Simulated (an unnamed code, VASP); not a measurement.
# Cl: VASP beside the unnamed code

```
Cl
1.0
     2.83642    0.00000    0.00000
     0.00000    2.83642    0.00000
     0.00000    0.00000    2.83642
Cl
1
Cartesian
  0.0000 0.0000 0.0000
```

Change from the starting cell: volume scaled by 0.975, PAW files.

Alike in both runs: task electric field gradients; functional PBE; k mesh 18 × 18 × 18; occupations fermi-dirac, width 0.05 eV; no spin polarisation.

|  | VASP | unnamed code |
| --- | --- | --- |
| version | VASP 6.6.1 | unnamed code |
| potentials or method | VASP PAW PBE potentials, release 64 (Cl) | PAW with the unnamed code's default frozen-core files, scalar-relativistic |
| plane-wave cutoff (eV) | 520 | 420 |
| valence electrons in the cell | 7 | 7 |

|  | VASP | unnamed code | unnamed code less VASP |
| --- | --- | --- | --- |
| pressure (GPa) | 0.8 | 0.9 | +0.10 |

The functional is the same, so the differences come from potentials, cutoffs and numerics.
